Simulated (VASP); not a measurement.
Wanted: the native input for a VASP 6.6.1 run.

| Item | Value |
| --- | --- |
| Task | single point |
| Functional | PBE |
| Potentials or basis | VASP PAW PBE potentials, release 64 (B, As) |
| Cutoff | 500 eV |
| k mesh | 3 × 3 × 4 |
| Occupations | gaussian, width 0.2 eV |
| Spin | no spin polarisation |
| Dipole correction | no |
| Further INCAR settings | ALGO = Normal; EDIFF = 1e-06; NBANDS = 27 |

The structure of B3As5 lies in POSCAR:

```
B3As5
1.0
    7.2388984847      0.0000000031      0.0000000000
   -3.6194492450      6.2690699816      0.0000000000
    0.0000000000      0.0000000000      3.0484928647
B As
3 5
Direct
    0.0000000000      0.8608556440      0.0000000000
    0.1391443560      0.1391443560      0.0000000000
    0.8608556440      0.0000000000      0.0000000000
    0.6666666667      0.3333333333      0.5000000000
    0.3333333333      0.6666666667      0.5000000000
    0.0000000000      0.2724227717      0.5000000000
    0.2724227717      0.0000000000      0.5000000000
    0.7275772283      0.7275772283      0.5000000000
```

The cell was generated, and may not be a known phase.

One way to write it, as run:

INCAR

```
PREC = Accurate ; ENCUT = 500
EDIFF = 1E-6 ; ISMEAR = 0
SIGMA = 0.2 ; LREAL = False
LASPH = True ; NELM = 120
ALGO = Normal ; ISIF = 2
LWAVE = False ; LCHARG = False
GGA = PE ; NBANDS = 27
GGA_COMPAT = False
```

KPOINTS

```
regular mesh
0
Gamma
  3 3 4
```

Potentials or basis: VASP PAW PBE potentials, release 64 (B, As).

Run with:

```console
$ cat potpaw_PBE.64/B/POTCAR potpaw_PBE.64/As/POTCAR > POTCAR
$ mpirun -np 1 vasp_std > vasp.out
```

It gave:

```yaml
Pressure: 0.3 GPa
Largest_force: 0.022 eV/Å
Band_gap_on_the_k_mesh: zero (bands 17 and 18 overlap by 2.64 eV)
```

Caveat: the k points lie up to 0.52 Å⁻¹ apart, too coarse for converged energies and pressures of a metal.

Run time: 56 s on 1 thread of Intel Xeon 8481C, on a shared host, peak memory 0.25 GiB.
